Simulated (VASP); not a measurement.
# SrAl2O2 (P-3m1) in VASP: further runs

Runs on SrAl2O2. Level: PBE. Tasks: single point.

Program: VASP 6.6.1. These are calculated values, not measurements. Logs are shortened: lines on timing, memory, paths and dates and some standing lists are left out, and cuts for length are marked.

## 1. The cell of the first run

It takes space group P-3m1 (No. 164, trigonal). Conventional cell: a = 3.071 Å, b = 3.071 Å, c = 8.273 Å, α = 90.00°, β = 90.00°, γ = 120.00°. Within 3.6 Å of Sr (site symmetry -3m) lie 6 O at 2.67 Å and 6 Sr at 3.07 Å and 6 Al at 3.54 Å. Within 2.8 Å of Al (site symmetry 3m) lie 3 O at 2.07 Å and 3 Al at 2.79 Å. Within 2.7 Å of O (site symmetry 3m) lie 3 Al at 2.07 Å and 3 Sr at 2.67 Å.

The cell was generated, and may not be a known phase.

## 2. Single point, PBE, collinear spin, ferromagnetic start

File INCAR:

```
SYSTEM = SrAl2O2
ALGO = Normal
EDIFF = 1E-6
ENCUT = 600
GGA = PE
GGA_COMPAT = .FALSE.
ISIF = 2
ISMEAR = 0
ISPIN = 2
LASPH = .TRUE.
LCHARG = .TRUE.
LELF = .TRUE.
LORBIT = 11
LREAL = .FALSE.
LVHAR = .TRUE.
LWAVE = .FALSE.
MAGMOM = 0 0 0 1 1
NBANDS = 26
NELM = 200
PREC = Accurate
SIGMA = 0.1
```

File KPOINTS:

```
k-points
0
G
  6 6 2
  0 0 0
```

File POSCAR:

```
SrAl2O2
1.0
    3.0708876433      0.0000000000      0.0000000000
   -1.5354438217      2.6594667113      0.0000000000
    0.0000000000      0.0000000000      8.2728451208
Sr Al O
1 2 2
Direct
    0.0000000000      0.0000000000      0.0000000000
    0.3333333333      0.6666666667      0.6301259207
    0.6666666667      0.3333333333      0.3698740793
    0.3333333333      0.6666666667      0.2405586759
    0.6666666667      0.3333333333      0.7594413241
```

Potentials or basis: VASP PAW PBE potentials, release 64 (Sr_sv, Al, O).

Command:

```
cat potpaw_PBE.64/Sr_sv/POTCAR potpaw_PBE.64/Al/POTCAR potpaw_PBE.64/O/POTCAR > POTCAR
mpirun -np 1 vasp_std > vasp.out
```

OUTCAR:

```text
SYSTEM = SrAl2O2
   EDIFF = 1E-6
   ENCUT = 600
   GGA = PE
   ISIF = 2
   ISMEAR = 0
   ISPIN = 2
   LASPH = .TRUE.
   LORBIT = 11
   LREAL = .FALSE.
   NELM = 200
   PREC = Accurate

 ion  position               nearest neighbor table
   1  0.000  0.000  0.000-   4 2.67   5 2.67   5 2.67   4 2.67   5 2.67   4 2.67   2 3.54   3 3.54
                             2 3.54   3 3.54   3 3.54   2 3.54
   2  0.333  0.667  0.630-   5 2.07   5 2.07   5 2.07   3 2.79   3 2.79   3 2.79   1 3.54   1 3.54
                             1 3.54
   3  0.667  0.333  0.370-   4 2.07   4 2.07   4 2.07   2 2.79   2 2.79   2 2.79   1 3.54   1 3.54
                             1 3.54
   4  0.333  0.667  0.241-   3 2.07   3 2.07   3 2.07   1 2.67   1 2.67   1 2.67
   5  0.667  0.333  0.759-   2 2.07   2 2.07   2 2.07   1 2.67   1 2.67   1 2.67

  LATTYP: Found a hexagonal cell.
 ALAT       =     3.0708876433
 C/A-ratio  =     2.6939589076

  Lattice vectors:

 A1 = (   3.0708876433,   0.0000000000,   0.0000000000)
 A2 = (  -1.5354438217,   2.6594667113,   0.0000000000)
 A3 = (   0.0000000000,   0.0000000000,   8.2728451208)

Analysis of symmetry for initial positions (statically):
=====================================================================
 Subroutine PRICEL returns:
 Original cell was already a primitive cell.

 Routine SETGRP: Setting up the symmetry group for a
 hexagonal supercell.

 Subroutine GETGRP returns: Found 12 space group operations
 (whereof 12 operations were pure point group operations)
 out of a pool of 24 trial point group operations.

The static configuration has the point symmetry D_3d.

Analysis of symmetry for dynamics (positions and initial velocities):
=====================================================================
 Subroutine PRICEL returns:
 Original cell was already a primitive cell.

 Routine SETGRP: Setting up the symmetry group for a
 hexagonal supercell.

 Subroutine GETGRP returns: Found 12 space group operations
 (whereof 12 operations were pure point group operations)
 out of a pool of 24 trial point group operations.

The dynamic configuration has the point symmetry D_3d.

Analysis of structural, dynamic, and magnetic symmetry:
=====================================================================
 Subroutine PRICEL returns:
 Original cell was already a primitive cell.

 Routine SETGRP: Setting up the symmetry group for a
 hexagonal supercell.

 Subroutine GETGRP returns: Found 12 space group operations
 (whereof 12 operations were pure point group operations)
 out of a pool of 24 trial point group operations.

The overall configuration has the point symmetry D_3d.

 Subroutine INISYM returns: Found 12 space group operations
 (whereof 12 operations are pure point group operations),
 and found     1 'primitive' translations

----------------------------------------------------------------------------------------

                                     Primitive cell

  volume of cell :      67.5637

  direct lattice vectors                    reciprocal lattice vectors
     3.070887643  0.000000000  0.000000000     0.325638746  0.188007617  0.000000000
    -1.535443822  2.659466711  0.000000000     0.000000000  0.376015235  0.000000000
     0.000000000  0.000000000  8.272845121     0.000000000  0.000000000  0.120877399

  length of vectors
     3.070887643  3.070887643  8.272845121     0.376015235  0.376015235  0.120877399

  position of ions in fractional coordinates (direct lattice)
     0.000000000  0.000000000  0.000000000
     0.333333333  0.666666667  0.630125921
     0.666666667  0.333333333  0.369874079
     0.333333333  0.666666667  0.240558676
     0.666666667  0.333333333  0.759441324

  ion indices of the primitive-cell ions
   primitive index   ion index
                 1           1
                 2           2
                 3           3
                 4           4
                 5           5

----------------------------------------------------------------------------------------

 KPOINTS: k-points

Automatic generation of k-mesh.
[... 30 lines left out ...]
  0.000000  0.000000  0.500000      1.000000
  0.166667  0.000000  0.500000      6.000000
  0.333333 -0.000000  0.500000      6.000000
  0.500000 -0.000000  0.500000      3.000000
  0.166667  0.166667  0.500000      6.000000
  0.333333  0.166667  0.500000     12.000000
  0.333333  0.333333  0.500000      2.000000
   k-points           NKPTS =     14   k-points in BZ     NKDIM =     14   number of bands    NBANDS=     26
   number of dos      NEDOS =    301   number of ions     NIONS =      5
   total plane-waves  NPLWV =  54880
   dimension x,y,z NGX =    28 NGY =   28 NGZ =   70
   dimension x,y,z NGXF=    56 NGYF=   56 NGZF=  140
   ions per type =               1   2   2
   NGX,Y,Z   is equivalent  to a cutoff of  15.16, 15.16, 14.07 a.u.
   NGXF,Y,Z  is equivalent  to a cutoff of  30.32, 30.32, 28.13 a.u.
 SYSTEM =  SrAl2O2
   PREC   = accura    normal or accurate (medium, high low for compatibility)
   ISTART =      0    job   : 0-new  1-cont  2-samecut
   ICHARG =      2    charge: 1-file 2-atom 10-const
   ISPIN  =      2    spin polarized calculation?
   LNONCOLLINEAR =      F non collinear calculations
   LSORBIT =      F    spin-orbit coupling
   LASPH  =      T    aspherical Exc in radial PAW
   ENCUT  =  600.0 eV  44.10 Ry    6.64 a.u.   6.13  6.13 16.52*2*pi/ulx,y,z
   NELM   =    200;   NELMIN=  2; NELMDL= -5     # of ELM steps
   EDIFF  = 0.1E-05   stopping-criterion for ELM
   LREAL  =      F    real-space projection
   EDIFFG = 0.1E-04   stopping-criterion for IOM
   NSW    =      0    number of steps for IOM
   IBRION =     -1    ionic relax: 0-MD 1-quasi-New 2-CG
   NFREE  =      0    steps in history (QN), initial steepest desc. (CG)
   ISIF   =      2    stress and relaxation
   ISYM   =      2    0-nonsym 1-usesym 2-fastsym
   POTIM  = 0.5000    time-step for ionic-motion
   TEBEG  =    0.0;   TEEND  =   0.0 temperature during run
   PSTRESS=    0.0 pullay stress
   NELECT =      28.0000    total number of electrons
   NUPDOWN=      -1.0000    fix difference up-down
   EMIN   =  10.00;   EMAX   =-10.00  energy-range for DOS
   EFERMI =   0.00;   METHOD = LEGACY
   ISMEAR =     0;   SIGMA  =   0.10  broadening in eV -4-tet -1-fermi 0-gaus
   EFERMI_NEDOS =   21; number of points for ismear=-14 and -15
   IALGO  =     38    algorithm
   IMIX   =      4    mixing-type and parameters
     AMIX     =   0.40;   BMIX     =  1.00
     AMIX_MAG =   1.60;   BMIX_MAG =  1.00
  volume/ion in A,a.u.               =      13.51        91.19
  Fermi-wavevector in a.u.,A,eV,Ry     =   1.220552  2.306509 20.269250  1.489748
  Thomas-Fermi vector in A             =   2.355766
   LORBIT       =     11    0 simple, 1 ext, 2 COOP (PROOUT), +10 PAW based schemes
   GGA     = PE    functional components
   LHFCALC =     F    Hartree Fock is set to
   AEXX    =    0.0000 exact exchange contribution
   IVDW    =     0    specifies the selected vdW correction
   LEPSILON=     F    determine dielectric tensor
   LRPA    =     F    only Hartree local field effects (RPA)
 spin polarized calculation
 Gauss-broadening in eV      SIGMA  =   0.10
  energy-cutoff  :      600.00
  volume of cell :       67.56
 maximum number of plane-waves:      2280
 NGX is ok and might be reduce to    28

 number of electron      27.9999997 magnetization       0.1669284

 Free energy of the ion-electron system (eV)
  ---------------------------------------------------
  ext. energy  EPLUGINS =         0.00000000
  ---------------------------------------------------
  free energy    TOTEN  =       -26.37619528 eV

  energy without entropy =      -26.36672004  energy(sigma->0) =      -26.37145766

 E-fermi :   8.0034     XC(G=0): -10.7420

 val. band max:        7.9381421378   @ k =   0.1667   0.0000   0.0000
 cond. band min:       8.0245091014   @ k =   0.3333   0.1667   0.5000
 fundamental gap:      0.0863669636
 Fermi energy:         8.0033669213

 spin component 1

 k-point     1 :       0.0000    0.0000    0.0000
  band No.  band energies     occupation
      1     -28.6323      1.00000
      2     -13.6334      1.00000
      3     -13.1800      1.00000
      4     -10.0268      1.00000
      5      -9.3638      1.00000
      6      -9.3638      1.00000
[... 395 lines left out ...]
     25      17.6093      0.00000
     26      17.6093      0.00000
 Fermi energy:         8.0033669213

 spin component 2

 k-point     1 :       0.0000    0.0000    0.0000
  band No.  band energies     occupation
      1     -28.5727      1.00000
      2     -13.6221      1.00000
      3     -13.1769      1.00000
      4      -9.9795      1.00000
      5      -9.3064      1.00000
      6      -9.3064      1.00000
[... 395 lines left out ...]
     25      17.6199      0.00000
     26      17.6199      0.00000

------------------------ aborting loop because EDIFF is reached ----------------------------------------

  FORCE on cell =-STRESS in cart. coord.  units (eV):
  Direction    XX          YY          ZZ          XY          YZ          ZX
  --------------------------------------------------------------------------------------
  -------------------------------------------------------------------------------------
  Total       -0.0871806     -0.0871806     -0.0512831      0.0000000     -0.0000000      0.0000000
  in kB       -2.0673645     -2.0673645     -1.2161065      0.0000000     -0.0000000      0.0000000
  external PRESSURE =      -1.7836118 kB  Pullay stress =       0.0000000 kB

 VOLUME and BASIS-vectors are now :
 -----------------------------------------------------------------------------
  energy-cutoff  :      600.00
  volume of cell :       67.56
      direct lattice vectors                 reciprocal lattice vectors
     3.070887643  0.000000000  0.000000000     0.325638746  0.188007617  0.000000000
    -1.535443822  2.659466711  0.000000000     0.000000000  0.376015235  0.000000000
     0.000000000  0.000000000  8.272845121     0.000000000  0.000000000  0.120877399

 POSITION                                       TOTAL-FORCE (eV/Angst)
 -----------------------------------------------------------------------------------
      0.00000      0.00000      0.00000        -0.000000     -0.000000      0.000000
     -0.00000      1.77298      5.21293        -0.000000     -0.000000     -0.009092
      1.53544      0.88649      3.05991        -0.000000      0.000000      0.009092
     -0.00000      1.77298      1.99010         0.000000     -0.000000      0.067203
      1.53544      0.88649      6.28274        -0.000000     -0.000000     -0.067203
 -----------------------------------------------------------------------------------
    total drift:                                0.000000     -0.000000     -0.000000

  FREE ENERGIE OF THE ION-ELECTRON SYSTEM (eV)
  ---------------------------------------------------
  free  energy   TOTEN  =       -26.3761952828 eV

  energy  without entropy=      -26.3667200425  energy(sigma->0) =      -26.37145766

 total charge

# of ion       s       p       d       tot
------------------------------------------
    1        2.048   5.748   0.495   8.291
    2        0.383   0.308   0.000   0.691
    3        0.383   0.308   0.000   0.691
    4        1.561   3.448   0.000   5.009
    5        1.561   3.448   0.000   5.009
--------------------------------------------------
tot          5.936  13.260   0.495  19.690

 magnetization (x)

# of ion       s       p       d       tot
------------------------------------------
    1        0.011   0.005   0.073   0.088
    2       -0.001  -0.001   0.000  -0.002
    3       -0.001  -0.001   0.000  -0.002
    4       -0.000   0.002   0.000   0.002
    5       -0.000   0.002   0.000   0.002
--------------------------------------------------
tot          0.007   0.009   0.073   0.088
```

Wall time 85 s (1 thread of Intel Xeon 8259CL, shared host); peak memory 0.28 GiB.

Results:

```yaml
Free_energy: -26.3762 eV
Pressure: -0.2 GPa
Largest_force: 0.067 eV/Å
Net_moment: 0.17 μB per cell
Site_moments: Sr +0.09; Al -0.00; O +0.00 μB
Valence_electrons_inside_the_program's_atomic_spheres: Sr 8.29; Al 0.69; O 5.01
```

Forces in eV/Å, atoms in the order of the input:
```
Sr   0.000  0.000  0.000
Al   0.000  0.000 -0.009
Al   0.000  0.000  0.009
O    0.000  0.000  0.067
O    0.000  0.000 -0.067
```

Levels at points of the mesh, in eV from the Fermi level:
Spin up:
```tsv
k point	band 10	band 11	band 12	band 13	band 14	band 15	band 16	band 17	band 18	band 19
(0.00, 0.00, 0.00)	-5.24	-5.14	-5.14	-5.05	-0.88	-0.29	0.85	3.08	3.08	5.00
(0.50, 0.00, 0.00)	-6.66	-5.93	-5.79	-2.87	-2.23	-1.27	2.15	2.37	3.76	5.01
(0.00, 0.00, 0.50)	-5.23	-5.15	-5.15	-4.22	-1.83	-0.29	1.65	3.08	3.08	4.43
(0.50, 0.00, 0.50)	-6.23	-5.96	-5.76	-2.69	-2.53	-1.27	1.79	3.06	4.11	4.61
```
Spin down:
```
           k point  band 11  band 12  band 13  band 14  band 15  band 16  band 17  band 18
(0.00, 0.00, 0.00)    -5.14    -5.14    -4.99    -0.57    -0.28     0.87     3.27     3.27
(0.50, 0.00, 0.00)    -5.92    -5.79    -2.86    -2.23    -0.98     2.20     2.38     3.82
(0.00, 0.00, 0.50)    -5.15    -5.15    -4.21    -1.63    -0.14     1.68     3.27     3.27
(0.50, 0.00, 0.50)    -5.95    -5.76    -2.66    -2.54    -1.01     1.84     3.07     4.16
```

Caveat: the k points lie up to 0.39 Å⁻¹ apart.

## 3. Single point, PBE, collinear spin, ferromagnetic start

This run uses another cell than the first one, of 17.61 Å³/atom.

File INCAR:

```
PREC = Accurate
ENCUT = 600
EDIFF = 1E-6
ISMEAR = 0
SIGMA = 0.1
LREAL = F
LASPH = T
NELM = 200
ALGO = Normal
ISIF = 2
LWAVE = F
LCHARG = F
ISPIN = 2
MAGMOM = 0 0 0 1 1
LORBIT = 11
GGA = PE
NBANDS = 26
GGA_COMPAT = F
```

File KPOINTS:

```
Automatic mesh
0
Gamma
  6 6 4
```

File POSCAR:

```
SrAl2O2
1.0
    3.9379397600      0.0000000000      0.0000000000
   -1.9689698800      3.4103558700      0.0000000000
    0.0000000000      0.0000000000      6.5568688900
Sr Al O
1 2 2
Direct
    0.0000000000      0.0000000000      0.0000000000
    0.3333333300      0.6666666700      0.6194559900
    0.6666666700      0.3333333300      0.3805440100
    0.3333333300      0.6666666700      0.2381086100
    0.6666666700      0.3333333300      0.7618913900
```

Potentials or basis: VASP PAW PBE potentials, release 64 (Sr_sv, Al, O).

Command:

```
cat potpaw_PBE.64/Sr_sv/POTCAR potpaw_PBE.64/Al/POTCAR potpaw_PBE.64/O/POTCAR > POTCAR
mpirun -np 1 vasp_std > vasp.out
```

Wall time 2.1 min (1 thread of Intel Xeon 8259CL, shared host); peak memory 0.33 GiB.

It converged, with:

```
Free energy                                           : -23.6205 eV
Pressure                                              : -3.9 GPa
Largest force                                         : 0.804 eV/Å
Band gap on the k mesh                                : zero (filled and empty bands overlap)
Net moment                                            : 0.00 μB per cell
Valence electrons inside the program's atomic spheres : Sr 8.00; Al 0.72; O 4.87
```

Forces in eV/Å, atoms in the order of the input:
```
Sr   0.000  0.000  0.000
Al   0.000  0.000 -0.179
Al   0.000  0.000  0.179
O    0.000  0.000 -0.804
O    0.000  0.000  0.804
```

Stress tensor (GPa, compression positive):
```
-7.07  0.00  0.00
 0.00 -7.07  0.00
 0.00  0.00  2.57
```

Levels at points of the mesh, in eV from the Fermi level:
Spin up:
```csv
k point,band 10,band 11,band 12,band 13,band 14,band 15,band 16,band 17,band 18,band 19
"(0.00, 0.00, 0.00)",-3.72,-3.56,-3.56,-3.38,-1.22,1.55,2.80,2.87,2.87,3.88
"(0.50, 0.00, 0.00)",-4.40,-4.18,-4.10,-0.88,-0.75,-0.08,2.42,2.85,3.19,3.85
"(0.00, 0.00, 0.50)",-3.93,-3.75,-3.75,-2.23,-1.71,1.63,2.58,2.84,2.84,3.56
"(0.50, 0.00, 0.50)",-4.45,-3.88,-3.81,-1.19,-0.70,0.60,0.69,2.37,3.00,4.10
```
Spin down:
```tsv
k point	band 12	band 13	band 14	band 15	band 16	band 17
(0.00, 0.00, 0.00)	-3.56	-3.38	-1.22	1.55	2.80	2.87
(0.50, 0.00, 0.00)	-4.10	-0.88	-0.75	-0.08	2.42	2.85
(0.00, 0.00, 0.50)	-3.75	-2.23	-1.71	1.63	2.58	2.84
(0.50, 0.00, 0.50)	-3.81	-1.19	-0.69	0.60	0.70	2.37
```

Caveat: the stress differs along the axes, from -7 to 3 GPa.

[end of part 1 of 2]

The gap in the log of VASP goes by the Fermi energy; the results here count the filled bands.